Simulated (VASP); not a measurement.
# MnHg (Pm-3m) in VASP: a series of runs, part 2 of 2

VASP 6.6.1.

## Step 3: Single point, PBE, collinear spin, ferromagnetic start

This run uses another cell than the first one, of 18.21 Å³/atom.

Contents of INCAR:

```
PREC     = Accurate       # precision mode
ENCUT    = 500            # plane-wave cutoff, eV
EDIFF    = 1E-6           # SCF threshold, eV
ISMEAR   = 0              # smearing method
SIGMA    = 0.1            # smearing width, eV
LREAL    = F              # projectors in reciprocal space
LASPH    = T              # aspherical terms in the spheres
NELM     = 200            # most SCF steps
ALGO     = Normal         # electronic algorithm
ISIF     = 2              # what is computed and relaxed
LWAVE    = F              # write WAVECAR
LCHARG   = F              # write CHGCAR
ISPIN    = 2              # spin polarisation
MAGMOM   = 4 0            # initial moments
LORBIT   = 11             # projections on sites
LMAXMIX  = 4              # l up to which the mixer works
GGA      = PE             # functional
NBANDS   = 24             # bands
GGA_COMPAT= F
```

Contents of KPOINTS:

```
regular mesh
0
Gamma
  6 6 6
```

Contents of POSCAR:

```
MnHg
1.0
    3.3150000000      0.0000000000      0.0000000000
    0.0000000000      3.3150000000      0.0000000000
    0.0000000000      0.0000000000      3.3150000000
Mn Hg
1 1
Direct
    0.5000000000      0.5000000000      0.5000000000
    0.0000000000      0.0000000000      0.0000000000
```

Potentials or basis: VASP PAW PBE potentials, release 64 (Mn_pv, Hg).

On the command line:

```bash
$ cat potpaw_PBE.64/Mn_pv/POTCAR potpaw_PBE.64/Hg/POTCAR > POTCAR
$ mpirun -np 1 vasp_std > vasp.out
```

OUTCAR:

```text
PREC = Accurate
   ENCUT = 500
   EDIFF = 1E-6
   ISMEAR = 0
   LREAL = F
   LASPH = T
   NELM = 200
   ISIF = 2
   ISPIN = 2
   LORBIT = 11
   GGA = PE

 ion  position               nearest neighbor table
   1  0.500  0.500  0.500-   2 2.87   2 2.87   2 2.87   2 2.87   2 2.87   2 2.87   2 2.87   2 2.87

   2  0.000  0.000  0.000-   1 2.87   1 2.87   1 2.87   1 2.87   1 2.87   1 2.87   1 2.87   1 2.87

  LATTYP: Found a simple cubic cell.
 ALAT       =     3.3150000000

  Lattice vectors:

 A1 = (   3.3150000000,   0.0000000000,   0.0000000000)
 A2 = (   0.0000000000,   3.3150000000,   0.0000000000)
 A3 = (   0.0000000000,   0.0000000000,   3.3150000000)

Analysis of symmetry for initial positions (statically):
=====================================================================
 Subroutine PRICEL returns:
 Original cell was already a primitive cell.

 Routine SETGRP: Setting up the symmetry group for a
 simple cubic supercell.
[... 731 lines left out ...]
      2     -40.5954      1.00000
      3     -40.5954      1.00000
      4      -3.9108      1.00000
      5      -2.7248      1.00000
      6      -2.7248      1.00000
[... 529 lines left out ...]
     23      32.4375      0.00000
     24      32.4660      0.00000

------------------------ aborting loop because EDIFF is reached ----------------------------------------

  FORCE on cell =-STRESS in cart. coord.  units (eV):
  Direction    XX          YY          ZZ          XY          YZ          ZX
  --------------------------------------------------------------------------------------
  -------------------------------------------------------------------------------------
  Total        0.1449209      0.1449209      0.1449209     -0.0000000      0.0000000     -0.0000000
  in kB        6.3736902      6.3736902      6.3736902     -0.0000000      0.0000000     -0.0000000
  external PRESSURE =       6.3736902 kB  Pullay stress =       0.0000000 kB

 VOLUME and BASIS-vectors are now :
 -----------------------------------------------------------------------------
  energy-cutoff  :      500.00
  volume of cell :       36.43
      direct lattice vectors                 reciprocal lattice vectors
     3.315000000  0.000000000  0.000000000     0.301659125  0.000000000  0.000000000
     0.000000000  3.315000000  0.000000000     0.000000000  0.301659125  0.000000000
     0.000000000  0.000000000  3.315000000     0.000000000  0.000000000  0.301659125

 POSITION                                       TOTAL-FORCE (eV/Angst)
 -----------------------------------------------------------------------------------
      1.65750      1.65750      1.65750         0.000000      0.000000      0.000000
      0.00000      0.00000      0.00000         0.000000      0.000000      0.000000
 -----------------------------------------------------------------------------------
    total drift:                                0.000000      0.000000     -0.000000

  FREE ENERGIE OF THE ION-ELECTRON SYSTEM (eV)
  ---------------------------------------------------
  free  energy   TOTEN  =        -8.4854907493 eV

  energy  without entropy=       -8.4721316749  energy(sigma->0) =       -8.47881121

 total charge

# of ion       s       p       d       tot
------------------------------------------
    1        0.250   6.172   4.981  11.404
    2        0.818   0.514   9.255  10.587
--------------------------------------------------
tot          1.068   6.686  14.237  21.991

 magnetization (x)

# of ion       s       p       d       tot
------------------------------------------
    1        0.028   0.014   3.762   3.804
    2       -0.041  -0.060   0.047  -0.054
--------------------------------------------------
tot         -0.012  -0.046   3.809   3.751
```

Run time: 11 s. Hardware: 1 thread of Intel Xeon 6975P-C (Granite Rapids), shared host; peak memory 0.16 GiB.

What came out:

```
Free energy                                           : -8.4855 eV
Pressure                                              : 0.6 GPa
Net moment                                            : 3.88 μB per cell
Site moments                                          : Mn +3.80; Hg -0.05 μB
Valence electrons inside the program's atomic spheres : Mn 11.40; Hg 10.59
```

Levels at points of the mesh, in eV from the Fermi level:
Spin up:
```csv
k point,band 11,band 12,band 13,band 14,band 15,band 16,band 17,band 18
"(0.00, 0.00, 0.00)",-2.98,-2.14,-2.14,-2.14,4.81,4.81,4.81,8.51
"(0.50, 0.00, 0.00)",-3.34,-2.83,-2.83,-2.35,-1.63,9.97,9.97,10.50
"(0.50, 0.50, 0.00)",-2.16,-2.16,-2.07,-1.73,-1.73,0.55,2.81,11.72
"(0.50, 0.50, 0.50)",-3.79,-2.05,-2.05,0.36,4.05,4.05,4.05,4.42
```
Spin down:
```tsv
k point	band 7	band 8	band 9	band 10	band 11	band 12	band 13	band 14	band 15	band 16
(0.00, 0.00, 0.00)	-7.14	-7.14	-7.14	0.22	0.22	1.42	1.42	1.42	5.18	5.18
(0.50, 0.00, 0.00)	-7.51	-7.05	-5.07	-4.53	-0.13	0.37	0.37	1.23	1.93	10.53
(0.50, 0.50, 0.00)	-7.57	-6.60	-3.58	-1.50	-1.50	0.39	1.25	1.25	1.78	3.13
(0.50, 0.50, 0.50)	-6.57	-6.57	-1.64	-1.64	-1.64	0.24	1.81	1.81	5.48	5.48
```

Caveat: spin-orbit coupling is left out, which moves the levels of the heavy elements.

## Step 4: Single point, PBE

This run uses another cell than the first one, of 18.21 Å³/atom.

Contents of INCAR:

```
PREC = Accurate
ENCUT = 500
EDIFF = 1E-6
ISMEAR = 0
SIGMA = 0.1
LREAL = False
LASPH = True
NELM = 120
ALGO = Normal
ISIF = 2
LWAVE = False
LCHARG = True
GGA = PE
LELF = True
LVHAR = True
NBANDS = 20
GGA_COMPAT = False
```

Contents of KPOINTS:

```
regular mesh
0
Gamma
  12 12 12
```

POSCAR is that of step 3.

On the command line:

```bash
$ cat potpaw_PBE.64/Mn_pv/POTCAR potpaw_PBE.64/Hg/POTCAR > POTCAR
$ mpirun -np 1 vasp_std > vasp.out
```

Wall time 12 s (1 thread of Intel Xeon 6975P-C (Granite Rapids), shared host); peak memory 0.18 GiB.

It converged, with:

| Item | Value |
| --- | --- |
| Free energy | -7.0383 eV |
| Pressure | -14.5 GPa |
| Band gap on the k mesh | zero (an odd number of electrons rules out a gap without spin polarisation) |

Levels at points of the mesh, in eV from the Fermi level:
```
           k point  band 8  band 9  band 10  band 11  band 12  band 13  band 14  band 15  band 16  band 17
(0.00, 0.00, 0.00)   -6.57   -6.57    -0.71    -0.71     0.26     0.26     0.26     5.79     5.79     5.79
(0.50, 0.00, 0.00)   -6.45   -4.41    -4.07    -1.04    -0.54    -0.54     0.08     0.74    10.94    10.94
(0.50, 0.50, 0.00)   -6.00   -3.23    -0.81    -0.81    -0.48     0.17     0.17     0.46     2.33     4.30
(0.50, 0.50, 0.50)   -5.98   -1.89    -1.89    -1.89     0.49     0.49     0.99     5.34     5.34     5.34
```

Caveat: the cell stands under tension; spin-orbit coupling is left out, which moves the levels of the heavy elements; the run has no spin polarisation.

## Step 5: The runs side by side

| spin | cell | k mesh | gap on the mesh (eV) | pressure (GPa) |
| --- | --- | --- | --- | --- |
| off | a = 3.147 Å, 2 atoms | 12 × 12 × 12 | none | 1.2 |
| collinear, ferromagnetic start | a = 3.315 Å, 2 atoms | 6 × 6 × 6 | none | 0.6 |
| off | a = 3.315 Å, 2 atoms | 12 × 12 × 12 | none | -14.5 |

Alike in all rows: task single point; level PBE; potentials or basis VASP PAW PBE potentials, release 64 (Mn_pv, Hg); cutoff (eV) 500; smearing gaussian 0.1 eV.

Caveats: spin-orbit coupling is left out, which moves the levels of the heavy elements; the cell stands under tension (at least some runs).

Total energies depend on the potentials used, so only differences within one code and one set of settings carry meaning.
